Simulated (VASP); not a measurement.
# PW: electric field gradients with LDA

Crystal: PW.

```xyz
8
Lattice="5.6699 0.0000 0.0000 0.0000 3.2062 0.0000 0.0000 0.0000 6.1961" Properties=species:S:1:pos:R:3 pbc="T T T"
P     4.6311    2.4046    3.5000
P     1.0388    0.8015    2.6962
P     3.8737    0.8015    0.4019
P     1.7962    2.4046    5.7942
W    -0.0723    2.4046    1.1702
W     0.0723    0.8015    5.0259
W     2.9072    0.8015    4.2683
W     2.7627    2.4046    1.9278
```

```
Program                : VASP 6.6.1
Task                   : electric field gradients
Functional             : LDA
Potentials or basis    : VASP PAW LDA potentials, release 64 (P, W_sv)
Cutoff                 : 520 eV
k mesh                 : 6 × 12 × 6
Occupations            : fermi-dirac, width 0.15 eV
Spin                   : no spin polarisation
Dipole correction      : no
Further INCAR settings : ALGO = Normal; EDIFF = 1e-08; NBANDS = 48
```

* Pressure: 1.0 GPa
* Largest force: 0.024 eV/Å
* Band gap on the k mesh: zero (bands 38 and 39 overlap by 1.50 eV)
* Largest electric field gradient by atom: P -26.7; W +133.4 V/Å²

Forces on the atoms (eV/Å):
```
P    0.022  0.000 -0.007
P   -0.022  0.000  0.007
P   -0.022  0.000 -0.007
P    0.022  0.000  0.007
W   -0.003  0.000  0.022
W    0.003  0.000 -0.022
W    0.003  0.000  0.022
W   -0.003  0.000 -0.022
```

Stress tensor (GPa, compression positive):
```
1.05 0.00 0.00
0.00 0.88 0.00
0.00 0.00 1.09
```

Levels at points of the mesh, in eV from the Fermi level:
```
           k point  band 35  band 36  band 37  band 38  band 39  band 40  band 41  band 42
(0.00, 0.00, 0.00)    -1.13    -0.92    -0.91    -0.75    -0.49     0.57     0.94     1.23
(0.50, 0.00, 0.00)    -1.35    -1.35    -0.51    -0.51     0.58     0.58     1.39     1.39
(0.00, 0.50, 0.00)    -2.57    -2.57    -0.35    -0.35    -0.03    -0.03     2.21     2.21
(0.50, 0.50, 0.00)    -2.58    -2.58     1.01     1.01     1.01     1.01     2.47     2.47
(0.00, 0.00, 0.50)    -1.78    -1.78    -1.40    -1.40     0.08     0.08     1.02     1.02
(0.50, 0.00, 0.50)    -1.57    -1.57    -0.79    -0.79     0.43     0.43     0.76     0.76
(0.00, 0.50, 0.50)    -1.85    -1.85    -0.47    -0.47     0.55     0.55     2.34     2.34
(0.50, 0.50, 0.50)    -2.13    -2.13     0.40     0.40     0.40     0.40     2.27     2.27
```

Electric field gradients, principal values (V/Å²):
```csv
atom,least,middle,greatest (by size)
1 P,4.140,22.591,-26.731
2 P,4.140,22.591,-26.731
3 P,4.140,22.591,-26.731
4 P,4.140,22.591,-26.731
5 W,-22.062,-111.299,133.361
6 W,-22.062,-111.299,133.361
7 W,-22.062,-111.299,133.361
8 W,-22.062,-111.299,133.361
```

Run time: 12 min on 1 thread of Intel Xeon 8481C (shared host), peak memory 0.5 GiB.

Caveat: without QUAD_EFG the Cq values of the log hold for a quadrupole moment of 1 mb, not for the nuclei; spin-orbit coupling is left out, which moves the levels of the heavy elements.
